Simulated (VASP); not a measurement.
The system is RbIr3.

```
Rb Ir
1.0
    -2.79061    2.79061    2.79061
     2.79061   -2.79061    2.79061
     2.79061    2.79061   -2.79061
Rb Ir
1 3
Cartesian
  0.0000 0.0000 0.0000
  2.7906 0.0000 0.0000
  0.0000 2.7906 0.0000
  0.0000 0.0000 2.7906
```

The cell was generated, and may not be a known phase.

```yaml
Program: VASP 6.6.1
Task: relaxation of cell and atoms
Functional: PBE
Potentials_or_basis: VASP PAW PBE potentials, release 64 (Rb_sv, Ir)
Cutoff: 500 eV
k_mesh: 4 × 4 × 4
Occupations: gaussian, width 0.1 eV
Spin: no spin polarisation
```

At the start: pressure -8.0 GPa; volume 21.73 Å³/atom.

Problem. Where does the relaxation end?

Solution. Over 3 steps the energy falls by 53.8 meV/atom and the volume is 19.82 Å³/atom (-8.8 %); space group Im-3m (No. 229, to 0.1 Å) before and after.

Step by step:
| step | energy change (eV) | largest force (eV/Å) | pressure (GPa) | volume (Å³) |
| --- | --- | --- | --- | --- |
| 1 | 0.0000 | 0.0000 | -8.02 | 86.93 |
| 2 | -0.0692 | 0.0000 | 9.55 | 73.95 |
| 3 | -0.2151 | 0.0000 | -0.09 | 79.29 |

Final structure:
```
Rb Ir
1.0
    -2.70640    2.70640    2.70640
     2.70640   -2.70640    2.70640
     2.70640    2.70640   -2.70640
Rb Ir
1 3
Direct
  0.00000 0.00000 0.00000
  0.00000 0.50000 0.50000
  0.50000 0.00000 0.50000
  0.50000 0.50000 0.00000
```

Caveat: the k points lie up to 0.41 Å⁻¹ apart in the final cell, too coarse for converged energies and pressures of a metal.

The PBE cell relaxation behind this (4 atoms in its input) took 38 s (wall time) on one MPI rank of Intel Xeon 8481C. The command was `mpirun -np 1 vasp_std > vasp.out`. The host was shared with other jobs, which can slow a run.
